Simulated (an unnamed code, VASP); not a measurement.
GdN in VASP and in the unnamed code

```
Gd N
1.0
     0.00000    2.49280    2.49280
     2.49280    0.00000    2.49280
     2.49280    2.49280    0.00000
Gd N
1 1
Direct
  0.50000 0.50000 0.50000
  0.04012 0.95988 0.04012
```

Alike in both runs: task single point; functional PBE; k mesh 12 × 12 × 12; occupations gaussian, width 0.05 eV; collinear spin.

```csv
,VASP,unnamed code
version,VASP 6.6.1,unnamed code
potentials or method,"VASP PAW PBE potentials, release 64 (Gd, N)","scalar-relativistic, plane waves, PAW"
plane-wave cutoff (eV),520,420
valence electrons in the cell,23,23
```

The unnamed code gave:

```
gap on the k mesh at the Fermi level (eV)                     : none
pressure (GPa)                                                : 1.3
traceless stress, the component that is largest in VASP (GPa) : 4.31
rms of the force components (eV/Å)                            : 0.297
net moment per atom (μB)                                      : 3.50
size of the moment on the site where the two differ most (μB) : 0.08
```

Question: Which values does VASP return?

Answer: gap on the k mesh at the Fermi level (eV): none; pressure (GPa): 1.2; traceless stress, the component that is largest in VASP (GPa): 4.40; rms of the force components (eV/Å): 0.306; net moment per atom (μB): 3.50; size of the moment on the site where the two differ most (μB): 0.08.

Site moments also hang on the region over which each program counts them. Atom by atom the forces differ by 0.009 eV/Å (rms over components). A gap of «none» marks a metal or a gap that the smearing closes.

Spin-orbit coupling is off throughout.

Run times:

- unnamed code: 18 s of wall time on 2 threads of an Intel Xeon Platinum 8259CL (Skylake/Cascade Lake), started by `dft run input.yaml --threads 2 --pin off --max-ram 3072MiB --backend cpu --events-out ev --progress --plain --runs-dir out`.

Each run was timed once on a shared host, so it is rough. A time includes anything else that the run computed. The unnamed code was a development build.
